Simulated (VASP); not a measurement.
**CuO: single point with PBE+U**

Crystal: CuO.

```
Cu O
1.0
     2.83633    0.00000    0.00000
    -1.41816    2.45633    0.00000
     0.00000    0.00000    2.76811
Cu O
1 1
Cartesian
  0.0000 0.0000 0.0000
  1.4182 0.8188 1.3841
```

* Program: VASP 6.6.1
* Task: single point
* Functional: PBE
* Potentials or basis: VASP PAW PBE potentials, release 64 (Cu_sv_GW, O)
* Cutoff: 820 eV
* k mesh: 8 × 8 × 7
* Occupations: gaussian, width 0.05 eV
* Spin: collinear spin, ferromagnetic start
* Starting moments: [0.45, 0.66] μB
* Hubbard terms: Cu d U = 6.0 eV

```
Pressure                                              : -1.0 GPa
Band gap on the k mesh                                : zero (filled and empty bands overlap)
Net moment                                            : 1.00 μB per cell
Site moments                                          : Cu +0.52; O +0.46 μB
Valence electrons inside the program's atomic spheres : Cu 17.48; O 4.90
```

Stress tensor (GPa, compression positive):
```
 2.50  0.00  0.00
 0.00  2.50  0.00
 0.00  0.00 -7.97
```

Levels at points of the mesh, in eV from the Fermi level:
Spin up:
```csv
k point,band 10,band 11,band 12,band 13,band 14,band 15,band 16,band 17
"(0.00, 0.00, 0.00)",-3.50,-2.61,-0.72,-0.72,1.47,15.28,17.14,17.14
"(0.50, 0.00, 0.00)",-3.32,-2.50,-2.19,-0.49,6.43,9.07,15.48,17.67
```
Spin down:
| k point | band 9 | band 10 | band 11 | band 12 | band 13 | band 14 | band 15 | band 16 |
| --- | --- | --- | --- | --- | --- | --- | --- | --- |
| (0.00, 0.00, 0.00) | -1.86 | -1.22 | -1.22 | 0.12 | 0.12 | 1.69 | 15.34 | 17.20 |
| (0.50, 0.00, 0.00) | -2.69 | -2.00 | -1.49 | -1.34 | 0.99 | 6.53 | 9.54 | 15.56 |

Eigenvalues of the final occupation matrices:
| site | spin | trace | eigenvalues |
| --- | --- | --- | --- |
| site 1 d | 1 | 4.78 | 0.95 0.95 0.95 0.97 0.97 |
| site 1 d | 2 | 4.25 | 0.73 0.73 0.93 0.93 0.94 |

It took 38 s on 1 thread of Intel(R) Xeon(R) 6975P-C (Granite Rapids), on a shared host, peak memory 0.22 GiB.

Caveat: the stress differs along the axes, from -8 to 3 GPa; a cell with one magnetic atom can't hold antiferromagnetic order, which such compounds often take. The state reached can hang on the start; a lower one may exist.
